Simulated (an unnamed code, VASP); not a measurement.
HO: VASP beside the unnamed code

Contents of INCAR:

```
SYSTEM = HO
PREC = Accurate
ENCUT = 600
EDIFF = 1E-6
ISMEAR = -1
SIGMA = 0.1
LREAL = .False.
LASPH = .True.
NELM = 120
ALGO = Normal
ISIF = 2
LWAVE = .False.
LCHARG = .False.
GGA = PE
NBANDS = 10
GGA_COMPAT = .False.
```

The input KPOINTS:

```
Automatic mesh
0
Gamma
  8 8 8
  0 0 0
```

The input POSCAR:

```
HO
1.0
    0.0000000000      1.9030770000      1.9030770000
    1.9030770000      0.0000000000      1.9030770000
    1.9030770000      1.9030770000      0.0000000000
O H
1 1
Direct
    0.5000000000      0.5000000000      0.5000000000
    0.0000000000      0.0000000000      0.0000000000
```

Input for the unnamed code:

```yaml
crystal:
  lattice:
    - [0.0, 1.903077, 1.903077]
    - [1.903077, 0.0, 1.903077]
    - [1.903077, 1.903077, 0.0]
  atoms:
    - { symbol: O, position: [0.5, 0.5, 0.5] }
    - { symbol: H, position: [0.0, 0.0, 0.0] }
  symmetry: { tolerance: 0.0003 }
kpoints:
  mp_grid: { grid: [8, 8, 8], shift: [0, 0, 0] }
magnetization:
  spin_polarized: false
scf:
  occupations: { method: fermi_dirac }
hamiltonian:
  pseudopotentials: { kind: paw }
  xc: pbe
basis:
  ecutwfc: 420
output:
  forces: true
  stress: true
  eigenvalues: true
  write_density: true
  write_potential: true
  elf: true
  volumetric_format: npy
```

Alike in both runs: task single point; functional PBE; k mesh 8 × 8 × 8; no spin polarisation.

|  | VASP | unnamed code |
| --- | --- | --- |
| version | VASP 6.6.1 | unnamed code |
| potentials or method | VASP PAW PBE potentials, release 64 (O, H), cutoff 600 eV | PAW plane waves |
| occupations | fermi-dirac, width 0.1 eV | fermi-dirac |
| valence electrons in the cell | 7 | 7 |

```tsv
	VASP	unnamed code	unnamed code less VASP
gap on the k mesh at the Fermi level (eV)	none	none	-
pressure (GPa)	-26.7	-26.4	+0.35
```

A gap of «none» marks a metal or a gap that the smearing closes.
